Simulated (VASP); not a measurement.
# Ta2Co7Ni7: single point with PBE

Ta2Co7Ni7:

```
Co Ni Ta
1.0
     5.10887    0.01814    0.00975
    -0.01658    5.99234   -0.17197
    -0.00503   -0.17617    6.10274
Co Ni Ta
7 7 2
Direct
  0.64110 0.31143 0.66346
  0.40492 0.48726 0.00213
  0.14387 0.79230 0.16563
  0.64095 0.71493 0.74421
  0.87701 0.04660 0.90789
  0.14271 0.73927 0.74591
  0.39678 0.56469 0.41818
  0.40904 0.04725 0.91045
  0.64520 0.81370 0.16584
  0.39525 0.97418 0.49503
  0.87512 0.48584 0.00222
  0.88906 0.56409 0.41773
  0.64259 0.23005 0.25513
  0.89016 0.97602 0.49775
  0.14443 0.31559 0.69159
  0.14171 0.21838 0.21898
```

* Program: VASP 6.6.1
* Task: single point
* Functional: PBE
* Potentials or basis: VASP PAW PBE potentials, release 64 (Co, Ni, Ta_pv)
* Cutoff: 520 eV
* k mesh: 3 × 2 × 2, shifted
* Occupations: gaussian, width 0.1 eV
* Spin: collinear spin, ferromagnetic start
* Starting moments: [3.0, 3.0, 3.0, 3.0, 3.0, 3.0, 3.0, 2.0, 2.0, 2.0, 2.0, 2.0, 2.0, 2.0, 0.0, 0.0] μB
* Dipole correction: no
* Further INCAR settings: LREAL = Auto; ALGO = Fast; EDIFF = 1e-06; NBANDS = 96; ISYM = 0

```json
{"Pressure": "-0.1 GPa", "Largest force": "0.036 eV/Å", "Net moment": "10.58 μB per cell", "Site moments": "Co +1.25, +1.04, +1.46, +1.69, +1.01, +1.50, +1.26; Ni +0.25, +0.52, +0.29, +0.26, +0.33, +0.31 (each value once); Ta -0.27, -0.23 μB", "Valence electrons inside the program's atomic spheres": "Co 8.29, 8.35, 8.20, 8.18, 8.33, 8.21, 8.26; Ni 9.42, 9.29, 9.35, 9.43, 9.36, 9.37 (each value once); Ta 8.96, 8.94"}
```

Forces on the atoms (eV/Å):
```
Co   0.010 -0.001  0.010
Co   0.032 -0.001  0.014
Co   0.001 -0.017  0.004
Co  -0.005  0.006  0.000
Co  -0.010  0.002 -0.008
Co  -0.009  0.017 -0.001
Co   0.010 -0.001 -0.023
Ni   0.026  0.009 -0.005
Ni   0.005 -0.011  0.012
Ni   0.000  0.008  0.006
Ni  -0.024 -0.016  0.021
Ni  -0.007 -0.029 -0.017
Ni   0.001  0.011 -0.004
Ni  -0.010  0.014  0.003
Ta  -0.002 -0.004 -0.017
Ta  -0.017  0.013  0.006
```

Stress tensor (GPa, compression positive):
```
-0.13 -0.10  0.02
-0.10  0.03  0.05
 0.02  0.05 -0.08
```

Levels at points of the mesh, in eV from the Fermi level:
Spin up:
```tsv
k point	band 80	band 81	band 82	band 83	band 84	band 85	band 86	band 87
(0.00, 0.25, 0.25)	-0.56	-0.20	-0.07	0.17	0.34	0.57	0.82	0.93
```
Spin down:
| k point | band 70 | band 71 | band 72 | band 73 | band 74 | band 75 |
| --- | --- | --- | --- | --- | --- | --- |
| (0.00, 0.25, 0.25) | -0.11 | -0.06 | -0.01 | 0.06 | 0.10 | 0.20 |

Wall time 24 min on 1 thread of Oxide Virtual Turin-like Processor, on a shared host, peak memory 0.42 GiB.

Caveat: the k points lie up to 0.52 Å⁻¹ apart; spin-orbit coupling is left out, which moves the levels of the heavy elements.
